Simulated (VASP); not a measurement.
# TiCu2N2 (C2/c) in VASP: single point with PBEsol

Aim: the single point of TiCu2N2 with PBEsol.

All numbers are computed with VASP 6.6.1; they aren't measurements. Logs are shortened: lines on timing, memory, paths and dates and some standing lists are left out, and cuts for length are marked.

**1. The cell of the first run**

Symmetry: C2/c, No. 15, monoclinic system. The conventional cell has a = 9.403 Å, b = 4.442 Å, c = 5.460 Å, α = 90.00°, β = 108.09°, γ = 90.00°. Within 2.6 Å of Ti (site symmetry 2) lie 4 N at 1.94 to 1.95 Å. Cu (site symmetry 1) has 3 N at 1.93 to 2.10 Å and 6 Cu at 2.66 to 2.89 Å and 4 Ti at 2.81 to 3.02 Å within 3.1 Å. N (site symmetry 1) has 3 Cu at 1.93 to 2.10 Å and 2 Ti at 1.94 to 1.95 Å within 2.6 Å.

**2. Single point, PBEsol**

The input, INCAR:

```
SYSTEM = TiCu2N2
ALGO = Normal ; EDIFF = 1E-6
ENCUT = 600 ; GGA = PS
GGA_COMPAT = .FALSE. ; ISIF = 2
ISMEAR = -1 ; LASPH = .TRUE.
LCHARG = .FALSE. ; LREAL = .FALSE.
LWAVE = .FALSE. ; NBANDS = 55
NELM = 120 ; PREC = Accurate
SIGMA = 0.03
```

The input, KPOINTS:

```
k-points
0
G
  4 4 4
  0 0 0
```

The input, POSCAR:

```
TiCu2N2
1.0
    5.4144333645     -0.6843185153     -0.1665410800
    2.0872987817      4.7259233232      0.5887601818
    1.8898877755      2.2651751320      4.2819903336
Ti Cu N
2 4 4
Direct
    0.7500000236      0.4903311700      0.0096689398
    0.2499999764      0.5096688300      0.9903310602
    0.8311029741      0.8048941808      0.2931646998
    0.1688970259      0.1951058192      0.7068353002
    0.6688970281      0.2068377958      0.6951037087
    0.3311029719      0.7931622042      0.3048962913
    0.9504291889      0.3813987333      0.3327654280
    0.0495708111      0.6186012667      0.6672345720
    0.5495730454      0.1672371465      0.1185921114
    0.4504269546      0.8327628535      0.8814078886
```

Potentials or basis: VASP PAW PBE potentials, release 64 (Ti_sv, Cu, N).

The run is started by

```
cat potpaw_PBE.64/Ti_sv/POTCAR potpaw_PBE.64/Cu/POTCAR potpaw_PBE.64/N/POTCAR > POTCAR
mpirun -np 1 vasp_std > vasp.out
```

OUTCAR:

```text
SYSTEM = TiCu2N2
   EDIFF = 1E-6
   ENCUT = 600
   GGA = PS
   ISIF = 2
   ISMEAR = -1
   LASPH = .TRUE.
   LREAL = .FALSE.
   NELM = 120
   PREC = Accurate

 ion  position               nearest neighbor table
   1  0.750  0.490  0.010-  10 1.94   8 1.94   9 1.95   7 1.95   2 2.73   2 2.73   3 2.81   5 2.81

   2  0.250  0.510  0.990-   9 1.94   7 1.94  10 1.95   8 1.95   1 2.73   1 2.73   4 2.81   6 2.81

   3  0.831  0.805  0.293-   9 1.93   7 2.00   8 2.10   5 2.66   5 2.66   6 2.73   6 2.73   1 2.81

   4  0.169  0.195  0.707-  10 1.93   8 2.00   7 2.10   6 2.66   6 2.66   5 2.73   5 2.73   2 2.81

   5  0.669  0.207  0.695-   7 1.93   9 2.00  10 2.10   3 2.66   3 2.66   4 2.73   4 2.73   1 2.81

   6  0.331  0.793  0.305-   8 1.93  10 2.00   9 2.10   4 2.66   4 2.66   3 2.73   3 2.73   2 2.81

   7  0.950  0.381  0.333-   5 1.93   2 1.94   1 1.95   3 2.00   4 2.10
   8  0.050  0.619  0.667-   6 1.93   1 1.94   2 1.95   4 2.00   3 2.10
   9  0.550  0.167  0.119-   3 1.93   2 1.94   1 1.95   5 2.00   6 2.10
  10  0.450  0.833  0.881-   4 1.93   1 1.94   2 1.95   6 2.00   5 2.10

  LATTYP: Found a base centered monoclinic cell.
 ALAT       =     9.4030676433
 B/A-ratio  =     0.4724329949
 C/A-ratio  =     0.5806665971
 COS(beta)  =    -0.3104503846

  Lattice vectors:

 A1 = (  -2.0872987817,  -4.7259233232,  -0.5887601818)
 A2 = (  -1.8898877755,  -2.2651751320,  -4.2819903336)
 A3 = (   5.4144333645,  -0.6843185153,  -0.1665410800)

Analysis of symmetry for initial positions (statically):
=====================================================================
 Subroutine PRICEL returns:
 Original cell was already a primitive cell.

 Routine SETGRP: Setting up the symmetry group for a
 base centered monoclinic supercell.

 Subroutine GETGRP returns: Found  4 space group operations
 (whereof  2 operations were pure point group operations)
 out of a pool of  4 trial point group operations.

The static configuration has the point symmetry S_2 .
 The point group associated with its full space group is C_2h.

Analysis of symmetry for dynamics (positions and initial velocities):
=====================================================================
 Subroutine PRICEL returns:
 Original cell was already a primitive cell.

 Routine SETGRP: Setting up the symmetry group for a
 base centered monoclinic supercell.

 Subroutine GETGRP returns: Found  4 space group operations
 (whereof  2 operations were pure point group operations)
 out of a pool of  4 trial point group operations.

The dynamic configuration has the point symmetry S_2 .
 The point group associated with its full space group is C_2h.

 Subroutine INISYM returns: Found  4 space group operations
 (whereof  2 operations are pure point group operations),
 and found     1 'primitive' translations

----------------------------------------------------------------------------------------

                                     Primitive cell

  volume of cell :     108.4024

  direct lattice vectors                    reciprocal lattice vectors
     5.414433364 -0.684318515 -0.166541080     0.174375449 -0.072185710 -0.038775602
     2.087298782  4.725923323  0.588760182     0.023551149  0.216778415 -0.125070367
     1.889887776  2.265175132  4.281990334     0.003543842 -0.032613895  0.249224925

  length of vectors
     5.460047291  5.199789035  5.199820708     0.192668424  0.251376480  0.251374797

  position of ions in fractional coordinates (direct lattice)
     0.750000024  0.490331170  0.009668940
     0.249999976  0.509668830  0.990331060
     0.831102974  0.804894181  0.293164700
     0.168897026  0.195105819  0.706835300
     0.668897028  0.206837796  0.695103709
     0.331102972  0.793162204  0.304896291
     0.950429189  0.381398733  0.332765428
     0.049570811  0.618601267  0.667234572
     0.549573045  0.167237146  0.118592111
     0.450426955  0.832762854  0.881407889

  ion indices of the primitive-cell ions
   primitive index   ion index
                 1           1
                 2           2
                 3           3
                 4           4
                 5           5
                 6           6
                 7           7
                 8           8
                 9           9
                10          10

----------------------------------------------------------------------------------------

 KPOINTS: k-points

Automatic generation of k-mesh.
 Grid dimensions read from file:
 generate k-points for:    4    4    4

 Generating k-lattice:

  Cartesian coordinates                     Fractional coordinates (reciprocal lattice)
     0.043593862 -0.018046428 -0.009693901     0.250000000  0.000000000  0.000000000
     0.005887787  0.054194604 -0.031267592     0.000000000  0.250000000  0.000000000
     0.000885960 -0.008153474  0.062306231    -0.000000000  0.000000000  0.250000000

  Length of vectors
     0.048167106  0.062844120  0.062843699

  Shift w.r.t. Gamma in fractional coordinates (k-lattice)
     0.000000000  0.000000000  0.000000000

 Subroutine IBZKPT returns following result:
 ===========================================

 Found     24 irreducible k-points:

 Following reciprocal coordinates:
            Coordinates               Weight
  0.000000  0.000000  0.000000      1.000000
  0.250000 -0.000000  0.000000      2.000000
  0.500000 -0.000000  0.000000      1.000000
  0.000000  0.250000 -0.000000      4.000000
  0.250000  0.250000 -0.000000      4.000000
  0.500000  0.250000 -0.000000      4.000000
[... 16 lines left out ...]
  0.250000  0.500000  0.500000      2.000000
  0.500000  0.500000  0.500000      1.000000
   k-points           NKPTS =     24   k-points in BZ     NKDIM =     24   number of bands    NBANDS=     55
   number of dos      NEDOS =    301   number of ions     NIONS =     10
   total plane-waves  NPLWV =  84672
   dimension x,y,z NGX =    48 NGY =   42 NGZ =   42
   dimension x,y,z NGXF=    96 NGYF=   84 NGZF=   84
   ions per type =               2   4   4
   NGX,Y,Z   is equivalent  to a cutoff of  14.61, 13.43, 13.43 a.u.
   NGXF,Y,Z  is equivalent  to a cutoff of  29.23, 26.86, 26.86 a.u.
 SYSTEM =  TiCu2N2
   PREC   = accura    normal or accurate (medium, high low for compatibility)
   ISTART =      0    job   : 0-new  1-cont  2-samecut
   ICHARG =      2    charge: 1-file 2-atom 10-const
   ISPIN  =      1    spin polarized calculation?
   LNONCOLLINEAR =      F non collinear calculations
   LSORBIT =      F    spin-orbit coupling
   LASPH  =      T    aspherical Exc in radial PAW
   ENCUT  =  600.0 eV  44.10 Ry    6.64 a.u.  10.91 10.39 10.39*2*pi/ulx,y,z
   NELM   =    120;   NELMIN=  2; NELMDL= -5     # of ELM steps
   EDIFF  = 0.1E-05   stopping-criterion for ELM
   LREAL  =      F    real-space projection
   EDIFFG = 0.1E-04   stopping-criterion for IOM
   NSW    =      0    number of steps for IOM
   IBRION =     -1    ionic relax: 0-MD 1-quasi-New 2-CG
   NFREE  =      0    steps in history (QN), initial steepest desc. (CG)
   ISIF   =      2    stress and relaxation
   ISYM   =      2    0-nonsym 1-usesym 2-fastsym
   POTIM  = 0.5000    time-step for ionic-motion
   TEBEG  =    0.0;   TEEND  =   0.0 temperature during run
   PSTRESS=    0.0 pullay stress
   NELECT =      88.0000    total number of electrons
   NUPDOWN=      -1.0000    fix difference up-down
   EMIN   =  10.00;   EMAX   =-10.00  energy-range for DOS
   EFERMI =   0.00;   METHOD = LEGACY
   ISMEAR =    -1;   SIGMA  =   0.03  broadening in eV -4-tet -1-fermi 0-gaus
   EFERMI_NEDOS =   21; number of points for ismear=-14 and -15
   IALGO  =     38    algorithm
   IMIX   =      4    mixing-type and parameters
     AMIX     =   0.40;   BMIX     =  1.00
     AMIX_MAG =   1.60;   BMIX_MAG =  1.00
  volume/ion in A,a.u.               =      10.84        73.15
  Fermi-wavevector in a.u.,A,eV,Ry     =   1.527177  2.885947 31.732466  2.332270
  Thomas-Fermi vector in A             =   2.635109
   LORBIT       =      0    0 simple, 1 ext, 2 COOP (PROOUT), +10 PAW based schemes
   GGA     = PS    functional components
   LHFCALC =     F    Hartree Fock is set to
   AEXX    =    0.0000 exact exchange contribution
   IVDW    =     0    specifies the selected vdW correction
   LEPSILON=     F    determine dielectric tensor
   LRPA    =     F    only Hartree local field effects (RPA)
 non-spin polarized calculation
  energy-cutoff  :      600.00
  volume of cell :      108.40
 maximum number of plane-waves:      3644
 NGX is ok and might be reduce to    48
   NGX = 21   NGY = 21   NGZ = 21

 number of electron      88.0000004 magnetization

 Free energy of the ion-electron system (eV)
  ---------------------------------------------------
  ext. energy  EPLUGINS =         0.00000000
  ---------------------------------------------------
  free energy    TOTEN  =       -72.76789217 eV

  energy without entropy =      -72.76575149  energy(sigma->0) =      -72.76682183

 E-fermi :   7.2417     XC(G=0): -12.3317

 val. band max:        7.2367633593   @ k =   0.0000  -0.2500   0.2500
 cond. band min:       7.3409262709   @ k =   0.0000   0.5000  -0.0000
 fundamental gap:      0.1041629116
 Fermi energy:         7.2417003451

 k-point     1 :       0.0000    0.0000    0.0000
  band No.  band energies     occupation
      1     -49.3591      2.00000
      2     -49.2616      2.00000
      3     -26.1455      2.00000
      4     -25.8777      2.00000
      5     -25.8186      2.00000
      6     -25.7526      2.00000
[... 47 lines left out ...]
     54      11.2016      0.00000
     55      11.8285      0.00000

 k-point     2 :       0.2500   -0.0000    0.0000
  band No.  band energies     occupation
      1     -49.3450      2.00000
      2     -49.2760      2.00000
      3     -26.0339      2.00000
      4     -25.8616      2.00000
      5     -25.8083      2.00000
      6     -25.7628      2.00000
[... 47 lines left out ...]
     54      11.5713      0.00000
     55      11.7765      0.00000

 k-point     3 :       0.5000   -0.0000    0.0000
  band No.  band energies     occupation
      1     -49.3107      2.00000
      2     -49.3107      2.00000
      3     -25.8247      2.00000
      4     -25.8246      2.00000
      5     -25.7695      2.00000
      6     -25.7695      2.00000
[... 1152 lines left out ...]
 k-point    23 :       0.2500    0.5000    0.5000
  band No.  band energies     occupation
      1     -49.3450      2.00000
      2     -49.2760      2.00000
      3     -26.0339      2.00000
      4     -25.8644      2.00000
      5     -25.8086      2.00000
      6     -25.7631      2.00000
[... 47 lines left out ...]
     54      11.2814      0.00000
     55      12.2635      0.00000

 k-point    24 :       0.5000    0.5000    0.5000
  band No.  band energies     occupation
      1     -49.3106      2.00000
      2     -49.3106      2.00000
      3     -25.8261      2.00000
      4     -25.8260      2.00000
      5     -25.7694      2.00000
      6     -25.7694      2.00000
[... 47 lines left out ...]
     54      11.7694      0.00000
     55      12.3347      0.00000

------------------------ aborting loop because EDIFF is reached ----------------------------------------

  FORCE on cell =-STRESS in cart. coord.  units (eV):
  Direction    XX          YY          ZZ          XY          YZ          ZX
  --------------------------------------------------------------------------------------
  -------------------------------------------------------------------------------------
  Total        0.2501356      0.3596116      0.3366041      0.0122049      0.0290417      0.0045592
  in kB        3.6969811      5.3150269      4.9749777      0.1803873      0.4292339      0.0673844
  external PRESSURE =       4.6623286 kB  Pullay stress =       0.0000000 kB

 VOLUME and BASIS-vectors are now :
 -----------------------------------------------------------------------------
  energy-cutoff  :      600.00
  volume of cell :      108.40
      direct lattice vectors                 reciprocal lattice vectors
     5.414433364 -0.684318515 -0.166541080     0.174375449 -0.072185710 -0.038775602
     2.087298782  4.725923323  0.588760182     0.023551149  0.216778415 -0.125070367
     1.889887776  2.265175132  4.281990334     0.003543842 -0.032613895  0.249224925

 POSITION                                       TOTAL-FORCE (eV/Angst)
 -----------------------------------------------------------------------------------
      5.10257      1.82593      0.20518         0.000187      0.002331     -0.003499
      4.28905      4.48085      4.49903        -0.000187     -0.002331      0.003499
      6.73405      3.89920      1.59081         0.014363      0.005685      0.013246
      2.65757      2.40758      3.11340        -0.014363     -0.005685     -0.013246
      5.36710      2.09429      2.98681        -0.015005     -0.013689     -0.001233
      4.02452      4.21249      1.71740         0.015005      0.013689      0.001233
      6.57102      1.90584      1.49117         0.001956     -0.022859     -0.026702
      2.82060      4.40094      3.21304        -0.001956      0.022859      0.026702
      3.54883      0.68290      0.51475        -0.001101      0.033521      0.010700
      5.84279      5.62388      4.18946         0.001101     -0.033521     -0.010700
 -----------------------------------------------------------------------------------
    total drift:                                0.002028      0.001125      0.003845

  FREE ENERGIE OF THE ION-ELECTRON SYSTEM (eV)
  ---------------------------------------------------
  free  energy   TOTEN  =       -72.7678921694 eV

  energy  without entropy=      -72.7657514881  energy(sigma->0) =      -72.76682183
```

Run time: 4.5 min. Hardware: 1 thread of Intel Xeon (Emerald Rapids), shared host; peak memory 0.36 GiB.

What came out:

| Property | Result |
| --- | --- |
| Free energy | -72.7679 eV |
| Pressure | 0.5 GPa |
| Largest force | 0.035 eV/Å |
| Band gap on the k mesh | zero (bands 44 and 45 overlap by 0.33 eV) |

Forces in eV/Å, atoms in the order of the input:
```
Ti   0.000  0.002 -0.003
Ti   0.000 -0.002  0.003
Cu   0.014  0.006  0.013
Cu  -0.014 -0.006 -0.013
Cu  -0.015 -0.014 -0.001
Cu   0.015  0.014  0.001
N    0.002 -0.023 -0.027
N   -0.002  0.023  0.027
N   -0.001  0.034  0.011
N    0.001 -0.034 -0.011
```

Stress tensor (GPa, compression positive):
```
0.37 0.02 0.01
0.02 0.53 0.04
0.01 0.04 0.50
```

Caveat: the k points lie up to 0.39 Å⁻¹ apart; the PAW data sets were made with another functional, which shifts forces and pressure a little. With open d or f shells a metallic result of PBEsol can be an artefact of self-interaction; +U or a hybrid may open a gap.

The gap in the log of VASP goes by the Fermi energy; the results here count the filled bands.